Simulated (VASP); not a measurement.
# LiGe4N3 (Cmmm) in VASP: single point with PBE

Aim: the single point of LiGe4N3 with PBE.

Everything below comes from runs of VASP 6.6.1. Logs are shortened: lines on timing, memory, paths and dates and some standing lists are left out, and cuts for length are marked.

## 1. The cell of the first run

The structure is orthorhombic, space group Cmmm (No. 65). Conventional cell: a = 6.733 Å, b = 9.133 Å, c = 3.273 Å, α = 90.00°, β = 90.00°, γ = 90.00°. Within 3.1 Å of Li (site symmetry mmm) lie 6 Ge at 2.34 to 2.42 Å. Ge (site symmetry m2m) has 5 N at 2.23 to 2.35 Å and 1 Li at 2.34 Å within 2.9 Å. Ge (site symmetry 2mm) has 4 N at 2.28 to 2.29 Å and 2 Li at 2.42 Å within 3.0 Å. N (site symmetry 2/m) has 6 Ge at 2.29 to 2.35 Å within 3.0 Å. Within 2.9 Å of N (site symmetry mmm) lie 6 Ge at 2.23 to 2.28 Å.

The cell was generated, and may not be a known phase.

## 2. Single point, PBE

INCAR reads:

```
  PREC = Accurate
  ENCUT = 750
  EDIFF = 1E-6
  ISMEAR = 0
  SIGMA = 0.15
  LREAL = F
  LASPH = T
  NELM = 120
  ALGO = Normal
  ISIF = 2
  LWAVE = F
  LCHARG = F
  GGA = PE
  NBANDS = 47
  GGA_COMPAT = F
```

KPOINTS reads:

```
regular mesh
0
Gamma
  2 2 4
```

POSCAR reads:

```
LiGe4N3
1.0
    3.3667033334     -4.5666192580      0.0000000000
    3.3667033334      4.5666192580      0.0000000000
    0.0000000000      0.0000000000      3.2730668831
Li Ge N
1 4 3
Direct
    0.5000000000      0.5000000000      0.0000000000
    0.2438911500      0.7561088500      0.0000000000
    0.7640353319      0.7640353319      0.5000000000
    0.2359646681      0.2359646681      0.5000000000
    0.7561088500      0.2438911500      0.0000000000
    0.0000000000      0.5000000000      0.5000000000
    0.5000000000      0.0000000000      0.5000000000
    0.0000000000      0.0000000000      0.0000000000
```

Potentials or basis: VASP PAW PBE potentials, release 64 (Li_sv, Ge_d, N).

Started as:

```console
cat potpaw_PBE.64/Li_sv/POTCAR potpaw_PBE.64/Ge_d/POTCAR potpaw_PBE.64/N/POTCAR > POTCAR
mpirun -np 1 vasp_std > vasp.out
```

OUTCAR:

```text
PREC = Accurate
   ENCUT = 750
   EDIFF = 1E-6
   ISMEAR = 0
   LREAL = F
   LASPH = T
   NELM = 120
   ISIF = 2
   GGA = PE

 ion  position               nearest neighbor table
   1  0.500  0.500  0.000-   2 2.34   5 2.34   4 2.42   3 2.42   3 2.42   4 2.42
   2  0.244  0.756  0.000-   8 2.23   1 2.34   7 2.35   6 2.35   6 2.35   7 2.35
   3  0.764  0.764  0.500-   8 2.28   8 2.28   6 2.29   7 2.29   1 2.42   1 2.42
   4  0.236  0.236  0.500-   8 2.28   8 2.28   6 2.29   7 2.29   1 2.42   1 2.42
   5  0.756  0.244  0.000-   8 2.23   1 2.34   7 2.35   6 2.35   6 2.35   7 2.35
   6  0.000  0.500  0.500-   3 2.29   4 2.29   2 2.35   5 2.35   2 2.35   5 2.35
   7  0.500  0.000  0.500-   3 2.29   4 2.29   2 2.35   5 2.35   2 2.35   5 2.35
   8  0.000  0.000  0.000-   2 2.23   5 2.23   4 2.28   3 2.28   3 2.28   4 2.28

  LATTYP: Found a base centered orthorhombic cell.
 ALAT       =     6.7334066668
 B/A-ratio  =     1.3564067890
 C/A-ratio  =     0.4860937479

  Lattice vectors:

 A1 = (   3.3667033334,  -4.5666192580,   0.0000000000)
 A2 = (   3.3667033334,   4.5666192580,   0.0000000000)
 A3 = (   0.0000000000,   0.0000000000,   3.2730668831)

Analysis of symmetry for initial positions (statically):
=====================================================================
 Subroutine PRICEL returns:
 Original cell was already a primitive cell.

 Routine SETGRP: Setting up the symmetry group for a
 base centered orthorhombic supercell.

 Subroutine GETGRP returns: Found  8 space group operations
 (whereof  8 operations were pure point group operations)
 out of a pool of  8 trial point group operations.

The static configuration has the point symmetry D_2h.

Analysis of symmetry for dynamics (positions and initial velocities):
=====================================================================
 Subroutine PRICEL returns:
 Original cell was already a primitive cell.

 Routine SETGRP: Setting up the symmetry group for a
 base centered orthorhombic supercell.

 Subroutine GETGRP returns: Found  8 space group operations
 (whereof  8 operations were pure point group operations)
 out of a pool of  8 trial point group operations.

The dynamic configuration has the point symmetry D_2h.

 Subroutine INISYM returns: Found  8 space group operations
 (whereof  8 operations are pure point group operations),
 and found     1 'primitive' translations

----------------------------------------------------------------------------------------

                                     Primitive cell

  volume of cell :     100.6432

  direct lattice vectors                    reciprocal lattice vectors
     3.366703333 -4.566619258  0.000000000     0.148513234 -0.109490188  0.000000000
     3.366703333  4.566619258  0.000000000     0.148513234  0.109490188  0.000000000
     0.000000000  0.000000000  3.273066883     0.000000000  0.000000000  0.305523851

  length of vectors
     5.673508860  5.673508860  3.273066883     0.184510926  0.184510926  0.305523851

  position of ions in fractional coordinates (direct lattice)
     0.500000000  0.500000000  0.000000000
     0.243891150  0.756108850  0.000000000
     0.764035332  0.764035332  0.500000000
     0.235964668  0.235964668  0.500000000
     0.756108850  0.243891150  0.000000000
     0.000000000  0.500000000  0.500000000
     0.500000000  0.000000000  0.500000000
     0.000000000  0.000000000  0.000000000

  ion indices of the primitive-cell ions
   primitive index   ion index
                 1           1
                 2           2
                 3           3
                 4           4
                 5           5
                 6           6
                 7           7
                 8           8

----------------------------------------------------------------------------------------

 KPOINTS: regular mesh

Automatic generation of k-mesh.
 Grid dimensions read from file:
 generate k-points for:    2    2    4

 Generating k-lattice:

  Cartesian coordinates                     Fractional coordinates (reciprocal lattice)
     0.074256617 -0.054745094  0.000000000     0.500000000  0.000000000  0.000000000
     0.074256617  0.054745094  0.000000000     0.000000000  0.500000000  0.000000000
     0.000000000  0.000000000  0.076380963     0.000000000  0.000000000  0.250000000

  Length of vectors
     0.092255463  0.092255463  0.076380963

  Shift w.r.t. Gamma in fractional coordinates (k-lattice)
     0.000000000  0.000000000  0.000000000

 Subroutine IBZKPT returns following result:
 ===========================================

 Found      9 irreducible k-points:

 Following reciprocal coordinates:
            Coordinates               Weight
  0.000000  0.000000  0.000000      1.000000
  0.500000  0.000000  0.000000      2.000000
  0.500000  0.500000  0.000000      1.000000
  0.000000  0.000000  0.250000      2.000000
  0.500000  0.000000  0.250000      4.000000
  0.500000  0.500000  0.250000      2.000000
  0.000000  0.000000  0.500000      1.000000
  0.500000  0.000000  0.500000      2.000000
  0.500000  0.500000  0.500000      1.000000
   k-points           NKPTS =      9   k-points in BZ     NKDIM =      9   number of bands    NBANDS=     47
   number of dos      NEDOS =    301   number of ions     NIONS =      8
   total plane-waves  NPLWV =  87480
   dimension x,y,z NGX =    54 NGY =   54 NGZ =   30
   dimension x,y,z NGXF=   108 NGYF=  108 NGZF=   60
   ions per type =               1   4   3
   NGX,Y,Z   is equivalent  to a cutoff of  15.82, 15.82, 15.24 a.u.
   NGXF,Y,Z  is equivalent  to a cutoff of  31.65, 31.65, 30.48 a.u.
 SYSTEM =  unknown system
   PREC   = accura    normal or accurate (medium, high low for compatibility)
   ISTART =      0    job   : 0-new  1-cont  2-samecut
   ICHARG =      2    charge: 1-file 2-atom 10-const
   ISPIN  =      1    spin polarized calculation?
   LNONCOLLINEAR =      F non collinear calculations
   LSORBIT =      F    spin-orbit coupling
   LASPH  =      T    aspherical Exc in radial PAW
   ENCUT  =  750.0 eV  55.12 Ry    7.42 a.u.  12.67 12.67  7.31*2*pi/ulx,y,z
   NELM   =    120;   NELMIN=  2; NELMDL= -5     # of ELM steps
   EDIFF  = 0.1E-05   stopping-criterion for ELM
   LREAL  =      F    real-space projection
   EDIFFG = 0.1E-04   stopping-criterion for IOM
   NSW    =      0    number of steps for IOM
   IBRION =     -1    ionic relax: 0-MD 1-quasi-New 2-CG
   NFREE  =      0    steps in history (QN), initial steepest desc. (CG)
   ISIF   =      2    stress and relaxation
   ISYM   =      2    0-nonsym 1-usesym 2-fastsym
   POTIM  = 0.5000    time-step for ionic-motion
   TEBEG  =    0.0;   TEEND  =   0.0 temperature during run
   PSTRESS=    0.0 pullay stress
   NELECT =      74.0000    total number of electrons
   NUPDOWN=      -1.0000    fix difference up-down
   EMIN   =  10.00;   EMAX   =-10.00  energy-range for DOS
   EFERMI =   0.00;   METHOD = LEGACY
   ISMEAR =     0;   SIGMA  =   0.15  broadening in eV -4-tet -1-fermi 0-gaus
   EFERMI_NEDOS =   21; number of points for ismear=-14 and -15
   IALGO  =     38    algorithm
   IMIX   =      4    mixing-type and parameters
     AMIX     =   0.40;   BMIX     =  1.00
     AMIX_MAG =   1.60;   BMIX_MAG =  1.00
  volume/ion in A,a.u.               =      12.58        84.90
  Fermi-wavevector in a.u.,A,eV,Ry     =   1.477601  2.792261 29.705671  2.183305
  Thomas-Fermi vector in A             =   2.591985
   LORBIT       =      0    0 simple, 1 ext, 2 COOP (PROOUT), +10 PAW based schemes
   GGA     = PE    functional components
   LHFCALC =     F    Hartree Fock is set to
   AEXX    =    0.0000 exact exchange contribution
   IVDW    =     0    specifies the selected vdW correction
   LEPSILON=     F    determine dielectric tensor
   LRPA    =     F    only Hartree local field effects (RPA)
 non-spin polarized calculation
 Gauss-broadening in eV      SIGMA  =   0.15
  energy-cutoff  :      750.00
  volume of cell :      100.64
 maximum number of plane-waves:      4733
 NGX is ok and might be reduce to    54

 number of electron      74.0000034 magnetization

 Free energy of the ion-electron system (eV)
  ---------------------------------------------------
  ext. energy  EPLUGINS =         0.00000000
  ---------------------------------------------------
  free energy    TOTEN  =       -39.58966550 eV

  energy without entropy =      -39.57415119  energy(sigma->0) =      -39.58190835

 E-fermi :   7.2538     XC(G=0): -11.5457

 val. band max:        7.1655054331   @ k =   0.5000   0.0000   0.5000
 cond. band min:       7.3187108412   @ k =   0.0000   0.0000   0.0000
 fundamental gap:      0.1532054081
 Fermi energy:         7.2538498829

 k-point     1 :       0.0000    0.0000    0.0000
  band No.  band energies     occupation
      1     -39.1368      2.00000
      2     -18.1062      2.00000
      3     -18.0906      2.00000
      4     -18.0822      2.00000
      5     -18.0795      2.00000
      6     -18.0619      2.00000
[... 39 lines left out ...]
     46      11.8877      0.00000
     47      12.1440      0.00000

 k-point     2 :       0.5000    0.0000    0.0000
  band No.  band energies     occupation
      1     -39.1367      2.00000
      2     -18.1008      2.00000
      3     -18.0929      2.00000
      4     -18.0768      2.00000
      5     -18.0669      2.00000
      6     -18.0638      2.00000
[... 39 lines left out ...]
     46      12.7172      0.00000
     47      13.0254      0.00000

 k-point     3 :       0.5000    0.5000    0.0000
  band No.  band energies     occupation
      1     -39.1367      2.00000
      2     -18.0972      2.00000
      3     -18.0939      2.00000
      4     -18.0778      2.00000
      5     -18.0697      2.00000
      6     -18.0589      2.00000
[... 289 lines left out ...]
     46      13.0284      0.00000
     47      13.1860      0.00000

 k-point     9 :       0.5000    0.5000    0.5000
  band No.  band energies     occupation
      1     -39.1329      2.00000
      2     -18.1177      2.00000
      3     -18.0832      2.00000
      4     -18.0797      2.00000
      5     -18.0750      2.00000
      6     -18.0740      2.00000
[... 39 lines left out ...]
     46      11.5575      0.00000
     47      12.1028      0.00000

------------------------ aborting loop because EDIFF is reached ----------------------------------------

  FORCE on cell =-STRESS in cart. coord.  units (eV):
  Direction    XX          YY          ZZ          XY          YZ          ZX
  --------------------------------------------------------------------------------------
  -------------------------------------------------------------------------------------
  Total        0.2379922     -0.3544196      0.2202623      0.0000000      0.0000000      0.0000000
  in kB        3.7886882     -5.6421395      3.5064378      0.0000000      0.0000000      0.0000000
  external PRESSURE =       0.5509955 kB  Pullay stress =       0.0000000 kB

 VOLUME and BASIS-vectors are now :
 -----------------------------------------------------------------------------
  energy-cutoff  :      750.00
  volume of cell :      100.64
      direct lattice vectors                 reciprocal lattice vectors
     3.366703333 -4.566619258  0.000000000     0.148513234 -0.109490188  0.000000000
     3.366703333  4.566619258  0.000000000     0.148513234  0.109490188  0.000000000
     0.000000000  0.000000000  3.273066883     0.000000000  0.000000000  0.305523851

 POSITION                                       TOTAL-FORCE (eV/Angst)
 -----------------------------------------------------------------------------------
      3.36670      0.00000      0.00000         0.000000     -0.000000      0.000000
      3.36670      2.33910      0.00000         0.000000      0.069510      0.000000
      5.14456      0.00000      1.63653        -0.057235     -0.000000      0.000000
      1.58885      0.00000      1.63653         0.057235     -0.000000     -0.000000
      3.36670     -2.33910      0.00000         0.000000     -0.069510      0.000000
      1.68335      2.28331      1.63653         0.000000     -0.000000      0.000000
      1.68335     -2.28331      1.63653        -0.000000     -0.000000      0.000000
      0.00000      0.00000      0.00000        -0.000000     -0.000000      0.000000
 -----------------------------------------------------------------------------------
    total drift:                                0.000000      0.000000     -0.000000

  FREE ENERGIE OF THE ION-ELECTRON SYSTEM (eV)
  ---------------------------------------------------
  free  energy   TOTEN  =       -39.5896655010 eV

  energy  without entropy=      -39.5741511939  energy(sigma->0) =      -39.58190835
```

Wall time 3.4 min (1 thread of Intel Xeon 8481C, shared host); peak memory 0.31 GiB.

What came out:

* Free energy: -39.5897 eV
* Pressure: 0.1 GPa
* Largest force: 0.070 eV/Å
* Band gap on the k mesh: zero (bands 37 and 38 overlap by 1.29 eV)

Forces in eV/Å, atoms in the order of the input:
```
Li   0.000  0.000  0.000
Ge   0.000  0.070  0.000
Ge  -0.057  0.000  0.000
Ge   0.057  0.000  0.000
Ge   0.000 -0.070  0.000
N    0.000  0.000  0.000
N    0.000  0.000  0.000
N    0.000  0.000  0.000
```

Stress tensor (GPa, compression positive):
```
 0.38  0.00  0.00
 0.00 -0.56  0.00
 0.00  0.00  0.35
```

Caveat: the k points lie up to 0.58 Å⁻¹ apart, too coarse for converged energies and pressures of a metal.

The gap in the log of VASP goes by the Fermi energy; the results here count the filled bands.